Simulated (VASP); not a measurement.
# Ru in VASP: notebook

Runs on Ru. Level: LDA. Tasks: relaxation of the atoms, single point.

All numbers are computed with VASP 6.6.1; they aren't measurements. Logs are shortened: lines on timing, memory, paths and dates and some standing lists are left out, and cuts for length are marked.

### 1 The cell of the first run

The cell holds a slab with vacuum, 9 atoms: a = 4.631 Å, b = 4.631 Å, c = 21.226 Å, α = 90.00°, β = 90.00°, γ = 120.00°.

### 2 Relaxation of the atoms, LDA

Contents of INCAR:

```
ALGO = Normal ; DIPOL = 0.5 0.5 0.500
EDIFF = 1E-6 ; EDIFFG = -0.03
ENCUT = 520 ; GGA = CA
IBRION = 2 ; IDIPOL = 3
ISIF = 2 ; ISMEAR = 0
KPAR = 2 ; LASPH = T
LCHARG = F ; LDIPOL = T
LREAL = F ; LWAVE = F
NELM = 80 ; NSW = 90
PREC = Accurate ; SIGMA = 0.1
```

Contents of KPOINTS:

```
k-points
0
Gamma
  6 6 1
```

Contents of POSCAR:

```
Ru
1.0
    4.6313056940      0.0000000000      0.0000000000
   -2.3156528470      4.0108283837      0.0000000000
    0.0000000000      0.0000000000     21.2264228674
Ru
9
Selective dynamics
Direct
    0.3333333333      0.3333333333      0.4004442978  F F F
    0.6666666667      0.0000000000      0.4004442978  F F F
    0.0000000000      0.6666666667      0.4004442978  F F F
    0.6666666667      0.6666666667      0.5000000000  T T T
    0.0000000000      0.3333333333      0.5000000000  T T T
    0.3333333333      0.0000000000      0.5000000000  T T T
    0.3333333333      0.3333333333      0.5995557022  T T T
    0.6666666667      0.0000000000      0.5995557022  T T T
    0.0000000000      0.6666666667      0.5995557022  T T T
```

Potentials or basis: VASP PAW LDA potentials, release 64 (Ru_pv).

On the command line:

```sh
$ cat potpaw_LDA.64/Ru_pv/POTCAR > POTCAR
$ mpirun -np 2 vasp_std > vasp.out
```

OUTCAR:

```text
EDIFF = 1E-6
   EDIFFG = -0.03
   ENCUT = 520
   GGA = CA
   IBRION = 2
   ISIF = 2
   ISMEAR = 0
   LASPH = T
   LREAL = F
   NELM = 80
   NSW = 90
   PREC = Accurate

 ion  position               nearest neighbor table
   1  0.333  0.333  0.400-   5 2.62   6 2.62   4 2.62   2 2.67   3 2.67   3 2.67   3 2.67   2 2.67
                             2 2.67
   2  0.667  0.000  0.400-   4 2.62   5 2.62   6 2.62   3 2.67   1 2.67   1 2.67   3 2.67   1 2.67
                             3 2.67
   3  0.000  0.667  0.400-   4 2.62   6 2.62   5 2.62   2 2.67   1 2.67   2 2.67   1 2.67   1 2.67
                             2 2.67
   4  0.667  0.667  0.500-   3 2.62   9 2.62   8 2.62   2 2.62   1 2.62   7 2.62   6 2.67   5 2.67
                             6 2.67   5 2.67   5 2.67   6 2.67
   5  0.000  0.333  0.500-   1 2.62   7 2.62   2 2.62   8 2.62   3 2.62   9 2.62   6 2.67   4 2.67
                             4 2.67   4 2.67   6 2.67   6 2.67
   6  0.333  0.000  0.500-   1 2.62   3 2.62   7 2.62   9 2.62   8 2.62   2 2.62   5 2.67   4 2.67
                             4 2.67   5 2.67   5 2.67   4 2.67
   7  0.333  0.333  0.600-   5 2.62   6 2.62   4 2.62   8 2.67   9 2.67   9 2.67   9 2.67   8 2.67
                             8 2.67
   8  0.667  0.000  0.600-   4 2.62   5 2.62   6 2.62   7 2.67   9 2.67   7 2.67   9 2.67   7 2.67
                             9 2.67
   9  0.000  0.667  0.600-   4 2.62   6 2.62   5 2.62   8 2.67   7 2.67   7 2.67   8 2.67   7 2.67
[... 8 lines left out ...]
 A1 = (   4.6313056940,   0.0000000000,   0.0000000000)
 A2 = (  -2.3156528470,   4.0108283837,   0.0000000000)
 A3 = (   0.0000000000,   0.0000000000,  21.2264228674)

Analysis of symmetry for initial positions (statically):
=====================================================================
 Subroutine PRICEL returns following result:

  LATTYP: Found a hexagonal cell.
 ALAT       =     2.6738855889
 C/A-ratio  =     7.9384185157
[... 12 lines left out ...]
 Subroutine GETGRP returns: Found 12 space group operations
 (whereof 12 operations were pure point group operations)
 out of a pool of 24 trial point group operations.

The static configuration has the point symmetry D_3h.

Analysis of symmetry for dynamics (positions and initial velocities):
=====================================================================
 Subroutine PRICEL returns following result:

  LATTYP: Found a hexagonal cell.
 ALAT       =     2.6738855889
 C/A-ratio  =     7.9384185157
[... 12 lines left out ...]
 Subroutine GETGRP returns: Found 12 space group operations
 (whereof 12 operations were pure point group operations)
 out of a pool of 24 trial point group operations.

The dynamic configuration has the point symmetry D_3h.

Analysis of constrained symmetry for selective dynamics:
=====================================================================
 Subroutine PRICEL returns following result:

  LATTYP: Found a hexagonal cell.
 ALAT       =     2.6738855889
 C/A-ratio  =     7.9384185157
[... 12 lines left out ...]
 Subroutine GETGRP returns: Found  6 space group operations
 (whereof  6 operations were pure point group operations)
 out of a pool of 24 trial point group operations.

The constrained configuration has the point symmetry C_3v.

 Subroutine INISYM returns: Found  6 space group operations
 (whereof  6 operations are pure point group operations),
 and found     3 'primitive' translations

----------------------------------------------------------------------------------------

                                     Primitive cell

  volume of cell :     131.4296

  direct lattice vectors                    reciprocal lattice vectors
    -2.315652847 -1.336942794  0.000000000    -0.215921830 -0.373987580  0.000000000
     2.315652847 -1.336942795  0.000000000     0.215921830 -0.373987580  0.000000000
     0.000000000  0.000000000 21.226422867     0.000000000  0.000000000  0.047111094

  length of vectors
     2.673885589  2.673885589 21.226422867     0.431843660  0.431843660  0.047111094

  position of ions in fractional coordinates (direct lattice)
     0.333333333  0.666666667  0.400444298
     0.666666667  0.333333333  0.500000000
     0.333333333  0.666666667  0.599555702

  ion indices of the primitive-cell ions
[... 47 lines left out ...]
   NGXF,Y,Z  is equivalent  to a cutoff of  25.85, 25.85, 25.06 a.u.
 SYSTEM =  unknown system
   PREC   = accura    normal or accurate (medium, high low for compatibility)
   ISTART =      0    job   : 0-new  1-cont  2-samecut
   ICHARG =      2    charge: 1-file 2-atom 10-const
   ISPIN  =      1    spin polarized calculation?
   LNONCOLLINEAR =      F non collinear calculations
   LSORBIT =      F    spin-orbit coupling
   LASPH  =      T    aspherical Exc in radial PAW
   ENCUT  =  520.0 eV  38.22 Ry    6.18 a.u.   8.61  8.61 39.47*2*pi/ulx,y,z
   NELM   =     80;   NELMIN=  2; NELMDL= -5     # of ELM steps
   EDIFF  = 0.1E-05   stopping-criterion for ELM
   LREAL  =      F    real-space projection
   EDIFFG = -.3E-01   stopping-criterion for IOM
   NSW    =     90    number of steps for IOM
   IBRION =      2    ionic relax: 0-MD 1-quasi-New 2-CG
   NFREE  =      1    steps in history (QN), initial steepest desc. (CG)
   ISIF   =      2    stress and relaxation
   ISYM   =      2    0-nonsym 1-usesym 2-fastsym
   POTIM  = 0.5000    time-step for ionic-motion
   TEBEG  =    0.0;   TEEND  =   0.0 temperature during run
   PSTRESS=    0.0 pullay stress
   NELECT =     126.0000    total number of electrons
   NUPDOWN=      -1.0000    fix difference up-down
   EMIN   =  10.00;   EMAX   =-10.00  energy-range for DOS
   EFERMI =   0.00;   METHOD = LEGACY
   ISMEAR =     0;   SIGMA  =   0.10  broadening in eV -4-tet -1-fermi 0-gaus
   EFERMI_NEDOS =   21; number of points for ismear=-14 and -15
   IALGO  =     38    algorithm
   IMIX   =      4    mixing-type and parameters
     AMIX     =   0.40;   BMIX     =  1.00
     AMIX_MAG =   1.60;   BMIX_MAG =  1.00
  volume/ion in A,a.u.               =      43.81       295.64
  Fermi-wavevector in a.u.,A,eV,Ry     =   1.119249  2.115075 17.044282  1.252719
  Thomas-Fermi vector in A             =   2.255887
   LORBIT       =      0    0 simple, 1 ext, 2 COOP (PROOUT), +10 PAW based schemes
   GGA     = CA    functional components
   LHFCALC =     F    Hartree Fock is set to
   AEXX    =    0.0000 exact exchange contribution
   IVDW    =     0    specifies the selected vdW correction
   LEPSILON=     F    determine dielectric tensor
   LRPA    =     F    only Hartree local field effects (RPA)
 conjugate gradient relaxation of ions
 non-spin polarized calculation
 Gauss-broadening in eV      SIGMA  =   0.10
  energy-cutoff  :      520.00
  volume of cell :      394.29
 maximum number of plane-waves:     10657
 NGX is ok and might be reduce to    36

--------------------------------------- Ionic step        1  -------------------------------------------

 number of electron     125.9999943 magnetization

 Free energy of the ion-electron system (eV)
  ---------------------------------------------------
  ext. energy  EPLUGINS =         0.00000000
  ---------------------------------------------------
  free energy    TOTEN  =       -88.87970749 eV

  energy without entropy =      -88.83437397  energy(sigma->0) =      -88.85704073

------------------------ aborting loop because EDIFF is reached ----------------------------------------

  FORCE on cell =-STRESS in cart. coord.  units (eV):
  Direction    XX          YY          ZZ          XY          YZ          ZX
  --------------------------------------------------------------------------------------
  -------------------------------------------------------------------------------------
  Total      -12.0681670    -12.0681670    -12.7388063      0.0000000      0.0000000      0.0000000
  in kB      -49.0385427    -49.0385427    -51.7636602      0.0000000      0.0000000      0.0000000
  external PRESSURE =     -49.9469152 kB  Pullay stress =       0.0000000 kB
[... 118 lines left out ...]
 number of electron     125.9999962 magnetization

------------------------ aborting loop because EDIFF is reached ----------------------------------------

 vacuum level on the upper side and lower side of the slab       (xc-potential included)        -0.031         0.018

  FORCE on cell =-STRESS in cart. coord.  units (eV):
  Direction    XX          YY          ZZ          XY          YZ          ZX
  --------------------------------------------------------------------------------------
  -------------------------------------------------------------------------------------
  Total       -9.4152049     -9.4152049     -2.6345877      0.0000000      0.0000000      0.0000000
  in kB      -38.2583307    -38.2583307    -10.7055480      0.0000000      0.0000000      0.0000000
  external PRESSURE =     -29.0740698 kB  Pullay stress =       0.0000000 kB
[... 24 lines left out ...]
  FREE ENERGIE OF THE ION-ELECTRON SYSTEM (eV)
  ---------------------------------------------------
  free  energy   TOTEN  =       -89.0853839139 eV

  energy  without entropy=      -89.0427672868  energy(sigma->0) =      -89.06407560

 dipolmoment           0.000000      0.000000      0.029549 electrons x Angstroem

--------------------------------------- Ionic step        5  -------------------------------------------

 number of electron     125.9999955 magnetization

 dipolmoment           0.000000      0.000000     -0.001238 electrons x Angstroem

 Free energy of the ion-electron system (eV)
  ---------------------------------------------------
  ext. energy  EPLUGINS =         0.00000000
  ---------------------------------------------------
  free energy    TOTEN  =       -89.10413923 eV

  energy without entropy =      -89.06157300  energy(sigma->0) =      -89.08285612

 E-fermi :   0.3364     XC(G=0):  -5.3419

 val. band max:        0.3347021985   @ k =   0.3333   0.0000   0.0000
 cond. band min:       0.4249526446   @ k =   0.3333   0.1667   0.0000
 fundamental gap:      0.0902504461
 Fermi energy:         0.3363977371

 k-point     1 :       0.0000    0.0000    0.0000
  band No.  band energies     occupation
      1     -43.3508      2.00000
      2     -43.2237      2.00000
      3     -43.2237      2.00000
      4     -43.1456      2.00000
      5     -43.1456      2.00000
      6     -43.0823      2.00000
[... 535 lines left out ...]
     74       1.4809      0.00000
     75       1.4809      0.00000

------------------------ aborting loop because EDIFF is reached ----------------------------------------

 vacuum level on the upper side and lower side of the slab       (xc-potential included)        -0.012        -0.001

  FORCE on cell =-STRESS in cart. coord.  units (eV):
  Direction    XX          YY          ZZ          XY          YZ          ZX
  --------------------------------------------------------------------------------------
  -------------------------------------------------------------------------------------
  Total       -8.7579421     -8.7579421     -0.2678176      0.0000000      0.0000000     -0.0000000
  in kB      -35.5875684    -35.5875684     -1.0882668      0.0000000      0.0000000     -0.0000000
  external PRESSURE =     -24.0878012 kB  Pullay stress =       0.0000000 kB
[... 24 lines left out ...]
  FREE ENERGIE OF THE ION-ELECTRON SYSTEM (eV)
  ---------------------------------------------------
  free  energy   TOTEN  =       -89.1041392318 eV

  energy  without entropy=      -89.0615730013  energy(sigma->0) =      -89.08285612

 reached required accuracy - stopping structural energy minimisation

 vacuum level on the upper side and lower side of the slab         5.675         5.684
```

It took 18 min on 2 MPI ranks of AMD EPYC 7R43 (Zen 3), shared host; peak memory 0.46 GiB.

Results:

```
Free energy               : -89.1041 eV
Energy gained by relaxing : 24.9 meV/atom
Ionic steps               : 5
Band gap on the k mesh    : zero (bands 63 and 64 overlap by 0.34 eV)
```

The path:
| step | energy change (eV) | largest force on free atoms (eV/Å) | pressure (GPa) |
| --- | --- | --- | --- |
| 1 | 0.0000 | 0.9971 | -4.99 |
| 2 | -0.1068 | 0.4631 | -4.16 |
| 3 | -0.1319 | 0.8152 | -3.47 |
| 4 | -0.2057 | 0.3762 | -2.91 |
| 5 | -0.2244 | 0.0249 | -2.41 |

Final structure:
```
CELL_PARAMETERS angstrom
4.63131 0.00000 0.00000
-2.31565 4.01083 0.00000
0.00000 0.00000 21.22642
ATOMIC_POSITIONS crystal
Ru 0.33333 0.33333 0.40044
Ru 0.66667 0.00000 0.40044
Ru 0.00000 0.66667 0.40044
Ru 0.66667 0.66667 0.49660
Ru 0.00000 0.33333 0.49660
Ru 0.33333 0.00000 0.49660
Ru 0.33333 0.33333 0.59286
Ru 0.66667 0.00000 0.59286
Ru 0.00000 0.66667 0.59286
```

Levels at points of the mesh, in eV from the Fermi level:
| k point | band 61 | band 62 | band 63 | band 64 | band 65 | band 66 |
| --- | --- | --- | --- | --- | --- | --- |
| (0.00, 0.00, 0.00) | -0.77 | -0.77 | -0.44 | 0.55 | 0.55 | 0.58 |
| (0.50, 0.00, 0.00) | -0.08 | 0.11 | 0.11 | 0.45 | 0.45 | 0.54 |

[end of part 1 of 2]

The gap in the log of VASP goes by the Fermi energy; the results here count the filled bands.